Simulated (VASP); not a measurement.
# Cr (P6/mmm) in VASP: further runs

Cr is run at these levels: PBE; tasks: single point.

Everything below comes from runs of VASP 6.6.1. Logs are shortened: lines on timing, memory, paths and dates and some standing lists are left out, and cuts for length are marked.

### 1 The cell of the first run

Symmetry: P6/mmm, No. 191, hexagonal system. Conventional cell: a = 4.397 Å, b = 4.397 Å, c = 2.379 Å, α = 90.00°, β = 90.00°, γ = 120.00°. Cr (site symmetry 6/mmm) has 14 Cr at 2.38 to 2.80 Å within 3.1 Å. Within 3.1 Å of Cr (site symmetry -6m2) lie 11 Cr at 2.38 to 2.80 Å.

This isn't the form of Cr at room conditions, which is bcc.

### 2 Single point, PBE (13.27 Å³/atom)

INCAR

```
SYSTEM = Cr
PREC = Accurate
ENCUT = 520
EDIFF = 1E-6
ISMEAR = -1
SIGMA = 0.1
LREAL = .FALSE.
LASPH = .TRUE.
NELM = 80
ALGO = Normal
ISIF = 2
LWAVE = .FALSE.
LCHARG = .TRUE.
GGA = PE
LELF = .TRUE.
LVHAR = .TRUE.
NBANDS = 25
```

KPOINTS

```
regular mesh
0
G
  10 10 15
  0 0 0
```

POSCAR

```
Cr
1.0
    4.3967075563      0.0000000000      0.0000000000
   -2.1983537782      3.8076604368      0.0000000000
    0.0000000000      0.0000000000      2.3786056623
Cr
3
Direct
    1.0000000000      0.0000000000      0.0000000000
    0.3333333333      0.6666666667      0.5000000000
    0.6666666667      0.3333333333      0.5000000000
```

Potentials or basis: VASP PAW PBE potentials, release 64 (Cr_pv).

Command:

```
$ cat potpaw_PBE.64/Cr_pv/POTCAR > POTCAR
$ mpirun -np 1 vasp_std > vasp.out
```

OUTCAR:

```text
SYSTEM = Cr
   PREC = Accurate
   ENCUT = 520
   EDIFF = 1E-6
   ISMEAR = -1
   LREAL = .FALSE.
   LASPH = .TRUE.
   NELM = 80
   ISIF = 2
   GGA = PE

 ion  position               nearest neighbor table
   1  0.000  0.000  0.000-   2 2.80   3 2.80   2 2.80   3 2.80   3 2.80   3 2.80   2 2.80   2 2.80
                             3 2.80   3 2.80   2 2.80   2 2.80
   2  0.333  0.667  0.500-   3 2.54   3 2.54   3 2.54   1 2.80   1 2.80   1 2.80   1 2.80   1 2.80
                             1 2.80
   3  0.667  0.333  0.500-   2 2.54   2 2.54   2 2.54   1 2.80   1 2.80   1 2.80   1 2.80   1 2.80
                             1 2.80

  LATTYP: Found a hexagonal cell.
 ALAT       =     4.3967075563
 C/A-ratio  =     0.5409970147

  Lattice vectors:

 A1 = (   4.3967075563,   0.0000000000,   0.0000000000)
 A2 = (  -2.1983537782,   3.8076604368,   0.0000000000)
 A3 = (   0.0000000000,   0.0000000000,   2.3786056623)

Analysis of symmetry for initial positions (statically):
=====================================================================
 Subroutine PRICEL returns:
 Original cell was already a primitive cell.

 Routine SETGRP: Setting up the symmetry group for a
 hexagonal supercell.

 Subroutine GETGRP returns: Found 24 space group operations
 (whereof 24 operations were pure point group operations)
 out of a pool of 24 trial point group operations.

The static configuration has the point symmetry D_6h.

Analysis of symmetry for dynamics (positions and initial velocities):
=====================================================================
 Subroutine PRICEL returns:
 Original cell was already a primitive cell.

 Routine SETGRP: Setting up the symmetry group for a
 hexagonal supercell.

 Subroutine GETGRP returns: Found 24 space group operations
 (whereof 24 operations were pure point group operations)
 out of a pool of 24 trial point group operations.

The dynamic configuration has the point symmetry D_6h.

 Subroutine INISYM returns: Found 24 space group operations
 (whereof 24 operations are pure point group operations),
 and found     1 'primitive' translations

----------------------------------------------------------------------------------------

                                     Primitive cell

  volume of cell :      39.8206

  direct lattice vectors                    reciprocal lattice vectors
[... 87 lines left out ...]
   ENCUT  =  520.0 eV  38.22 Ry    6.18 a.u.   8.17  8.17  4.42*2*pi/ulx,y,z
   NELM   =     80;   NELMIN=  2; NELMDL= -5     # of ELM steps
   EDIFF  = 0.1E-05   stopping-criterion for ELM
   LREAL  =      F    real-space projection
   EDIFFG = 0.1E-04   stopping-criterion for IOM
   NSW    =      0    number of steps for IOM
   IBRION =     -1    ionic relax: 0-MD 1-quasi-New 2-CG
   NFREE  =      0    steps in history (QN), initial steepest desc. (CG)
   ISIF   =      2    stress and relaxation
   ISYM   =      2    0-nonsym 1-usesym 2-fastsym
   POTIM  = 0.5000    time-step for ionic-motion
   TEBEG  =    0.0;   TEEND  =   0.0 temperature during run
   PSTRESS=    0.0 pullay stress
   NELECT =      36.0000    total number of electrons
   NUPDOWN=      -1.0000    fix difference up-down
   EMIN   =  10.00;   EMAX   =-10.00  energy-range for DOS
   EFERMI =   0.00;   METHOD = LEGACY
   ISMEAR =    -1;   SIGMA  =   0.10  broadening in eV -4-tet -1-fermi 0-gaus
   EFERMI_NEDOS =   21; number of points for ismear=-14 and -15
   IALGO  =     38    algorithm
   IMIX   =      4    mixing-type and parameters
     AMIX     =   0.40;   BMIX     =  1.00
     AMIX_MAG =   1.60;   BMIX_MAG =  1.00
  volume/ion in A,a.u.               =      13.27        89.57
  Fermi-wavevector in a.u.,A,eV,Ry     =   1.582971  2.991381 34.093434  2.505797
  Thomas-Fermi vector in A             =   2.682813
   LORBIT       =      0    0 simple, 1 ext, 2 COOP (PROOUT), +10 PAW based schemes
   GGA     = PE    functional components
   LHFCALC =     F    Hartree Fock is set to
   AEXX    =    0.0000 exact exchange contribution
   IVDW    =     0    specifies the selected vdW correction
   LEPSILON=     F    determine dielectric tensor
   LRPA    =     F    only Hartree local field effects (RPA)
 non-spin polarized calculation
  energy-cutoff  :      520.00
  volume of cell :       39.82
 maximum number of plane-waves:      1092
 NGX is ok and might be reduce to    36
   NGX = 17   NGY = 17   NGZ =  9

 number of electron      36.0000023 magnetization

 Free energy of the ion-electron system (eV)
  ---------------------------------------------------
  ext. energy  EPLUGINS =         0.00000000
  ---------------------------------------------------
  free energy    TOTEN  =       -27.28709680 eV

  energy without entropy =      -27.11259856  energy(sigma->0) =      -27.19984768

 E-fermi :   9.0556     XC(G=0): -12.8559

 val. band max:        9.0487290906   @ k =   0.2000   0.0000   0.4667
 cond. band min:       9.0576715607   @ k =   0.4000   0.1000   0.4667
 fundamental gap:      0.0089424701
 Fermi energy:         9.0556132968

 k-point     1 :       0.0000    0.0000    0.0000
  band No.  band energies     occupation
      1     -34.0424      2.00000
      2     -34.0424      2.00000
      3     -34.0421      2.00000
      4     -34.0421      2.00000
      5     -33.6616      2.00000
      6     -33.6616      2.00000
[... 661 lines left out ...]
     24      10.9605      0.00000
     25      11.0363      0.00000

 [... further k-points ...]

------------------------ aborting loop because EDIFF is reached ----------------------------------------

  FORCE on cell =-STRESS in cart. coord.  units (eV):
  Direction    XX          YY          ZZ          XY          YZ          ZX
  --------------------------------------------------------------------------------------
  -------------------------------------------------------------------------------------
  Total       -5.1710910     -5.1710910     -5.4685959      0.0000000      0.0000000      0.0000000
  in kB     -208.0580501   -208.0580501   -220.0281133      0.0000000      0.0000000      0.0000000
  external PRESSURE =    -212.0480712 kB  Pullay stress =       0.0000000 kB

 VOLUME and BASIS-vectors are now :
 -----------------------------------------------------------------------------
  energy-cutoff  :      520.00
  volume of cell :       39.82
      direct lattice vectors                 reciprocal lattice vectors
     4.396707556  0.000000000  0.000000000     0.227442919  0.131314230  0.000000000
    -2.198353778  3.807660437  0.000000000     0.000000000  0.262628461  0.000000000
     0.000000000  0.000000000  2.378605662     0.000000000  0.000000000  0.420414370

 POSITION                                       TOTAL-FORCE (eV/Angst)
 -----------------------------------------------------------------------------------
      0.00000      0.00000      0.00000        -0.000000      0.000000     -0.000000
     -0.00000      2.53844      1.18930        -0.000000      0.000000      0.000000
      2.19835      1.26922      1.18930         0.000000      0.000000     -0.000000
 -----------------------------------------------------------------------------------
    total drift:                                0.000000      0.000000     -0.000000

  FREE ENERGIE OF THE ION-ELECTRON SYSTEM (eV)
  ---------------------------------------------------
  free  energy   TOTEN  =       -27.2870967999 eV

  energy  without entropy=      -27.1125985591  energy(sigma->0) =      -27.19984768
```

OSZICAR:

```text
N       E                     dE             d eps       ncg     rms          rms(c)
DAV:   1     0.414842006279E+03    0.41484E+03   -0.20738E+04  5624   0.174E+03
DAV:   2    -0.129414061390E+02   -0.42778E+03   -0.41825E+03  5646   0.518E+02
DAV:   3    -0.316620835864E+02   -0.18721E+02   -0.18015E+02  6628   0.123E+02
DAV:   4    -0.321367518845E+02   -0.47467E+00   -0.46990E+00  6364   0.187E+01
DAV:   5    -0.321508599405E+02   -0.14108E-01   -0.14090E-01  7261   0.313E+00    0.189E+01
DAV:   6    -0.273983395373E+02    0.47525E+01   -0.33582E+01  6027   0.522E+01    0.378E+00
DAV:   7    -0.280296711561E+02   -0.63133E+00   -0.40890E+00  7382   0.205E+01    0.101E+01
DAV:   8    -0.273072242556E+02    0.72245E+00   -0.28245E+00  7198   0.114E+01    0.169E+00
DAV:   9    -0.272888337101E+02    0.18391E-01   -0.58404E-02  6246   0.225E+00    0.548E-01
DAV:  10    -0.272871071299E+02    0.17266E-02   -0.92752E-03  7519   0.106E+00    0.120E-01
DAV:  11    -0.272871191550E+02   -0.12025E-04   -0.54711E-04  6637   0.267E-01    0.588E-02
DAV:  12    -0.272871025055E+02    0.16650E-04   -0.14995E-04  6818   0.125E-01    0.224E-02
DAV:  13    -0.272870977754E+02    0.47300E-05   -0.19472E-05  6700   0.445E-02    0.653E-03
DAV:  14    -0.272870967310E+02    0.10445E-05   -0.30838E-06  4889   0.154E-02    0.227E-03
DAV:  15    -0.272870967999E+02   -0.68932E-07   -0.69957E-07  2893   0.854E-03
   1 F= -.27287097E+02 E0= -.27199848E+02  d E =-.174498E+00
```

stdout:

```text
POSCAR found type information on POSCAR Cr
 POSCAR found :  1 types and       3 ions
 scaLAPACK will be used
 LDA part: xc-table for (Slater+PW92), standard interpolation
 POSCAR, INCAR and KPOINTS ok, starting setup
 FFT: planning ... GRIDC
 FFT: planning ... GRID_SOFT
 FFT: planning ... GRID
 WAVECAR not read
 entering main loop
```

Wall time 2.9 min (1 thread of Intel Xeon 8259CL, shared host); peak memory 0.22 GiB.

Results:

```yaml
Free_energy: -27.2871 eV
Pressure: -21.2 GPa
Band_gap_on_the_k_mesh: zero (bands 18 and 19 overlap by 0.53 eV)
```

Caveat: the cell stands under tension; the run has no spin polarisation.

### 3 Single point, PBE

This run uses another cell than the first one, of 11.85 Å³/atom.

INCAR

```
SYSTEM = Cr
  ALGO = Normal
  EDIFF = 1E-7
  ENCUT = 520
  GGA = PE
  ISIF = 2
  ISMEAR = -1
  LASPH = .True.
  LCHARG = .True.
  LELF = .True.
  LREAL = .False.
  LVHAR = .True.
  LWAVE = .False.
  NBANDS = 25
  NELM = 60
  PREC = Accurate
  SIGMA = 0.1
```

KPOINTS

```
k-points
0
Gamma
  11 11 18
  0 0 0
```

POSCAR

```
Cr
1.0
    4.2337145407      0.0000000000      0.0000000000
   -2.1168572704      3.6665043446      0.0000000000
    0.0000000000      0.0000000000      2.2904269274
Cr
3
Direct
    1.0000000000      0.0000000000      0.0000000000
    0.3333333333      0.6666666667      0.5000000000
    0.6666666667      0.3333333333      0.5000000000
```

Potentials or basis: VASP PAW PBE potentials, release 64 (Cr_pv).

Command:

```
$ cat potpaw_PBE.64/Cr_pv/POTCAR > POTCAR
$ mpirun -np 1 vasp_std > vasp.out
```

Wall time 2.8 min (1 thread of Intel Xeon 8259CL, shared host); peak memory 0.23 GiB.

The run converged. Its results:

| Item | Value |
| --- | --- |
| Free energy | -27.5994 eV |
| Pressure | -0.3 GPa |
| Band gap on the k mesh | zero (bands 18 and 19 overlap by 0.71 eV) |

Stress tensor (GPa, compression positive):
```
-0.36  0.00  0.00
 0.00 -0.36  0.00
 0.00  0.00 -0.05
```

Levels at points of the mesh, in eV from the Fermi level:
| k point | band 16 | band 17 | band 18 | band 19 | band 20 | band 21 |
| --- | --- | --- | --- | --- | --- | --- |
| (0.00, 0.00, 0.00) | -2.07 | -1.81 | -0.33 | -0.33 | 1.31 | 1.31 |
| (0.00, 0.00, 0.50) | -0.89 | -0.89 | 0.07 | 0.07 | 1.54 | 1.54 |

Caveat: the run has no spin polarisation. Spin polarisation is off, so any magnetic state and its effect on volume and gap are missing.
